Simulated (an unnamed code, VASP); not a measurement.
Ti3Al5 in VASP and in the unnamed code

```
Ti Al
1.0
     4.07746    0.00000    0.00000
     0.00000    4.07746    0.00000
     0.00000    0.00000    7.88204
Ti Al
3 5
Direct
  0.00000 0.00000 0.50000
  0.50000 0.50000 0.00000
  0.50000 0.50000 0.50000
  0.00000 0.50000 0.25235
  0.00000 0.50000 0.74765
  0.50000 0.00000 0.25235
  0.50000 0.00000 0.74765
  0.00000 0.00000 0.00000
```

Change from the starting cell: strain +0.050 along x and y, -0.050 along z, atoms carried along.

Alike in both runs: task single point; functional PBEsol; k mesh 10 × 10 × 6; occupations gaussian, width 0.15 eV; no spin polarisation.

```csv
,VASP,unnamed code
version,VASP 6.6.1,unnamed code
potentials or method,"VASP PAW PBE potentials, release 64 (Ti_sv, Al)","scalar-relativistic, plane waves, PAW"
plane-wave cutoff (eV),520,420
valence electrons in the cell,51,51
```

VASP gave:

| Quantity | Value |
| --- | --- |
| gap on the k mesh at the Fermi level (eV) | none |
| pressure (GPa) | -4.6 |
| traceless stress, the component that is largest in VASP (GPa) | 6.07 |
| rms of the force components (eV/Å) | 0.046 |

Q: Which values does the unnamed code return?

A: gap on the k mesh at the Fermi level (eV): none; pressure (GPa): -4.6; traceless stress, the component that is largest in VASP (GPa): 6.06; rms of the force components (eV/Å): 0.046.

VASP's potentials were made for PBE, not for PBEsol. Atom by atom the forces differ by 0.000 eV/Å (rms over components). A gap of «none» marks a metal or a gap that the smearing closes.

Time and hardware:

- unnamed code: 9.7 s of wall time on 2 threads of an Intel Xeon Platinum 8375C (Ice Lake), started by `dft run input.yaml --threads 2 --pin off --max-ram 5120MiB --backend cpu --events-out ev --progress --plain --runs-dir out`.

Each run was timed once on a shared host, so it is rough. A run may also have computed things that aren't shown. The unnamed code was a development build. These times show the scale of the cost.
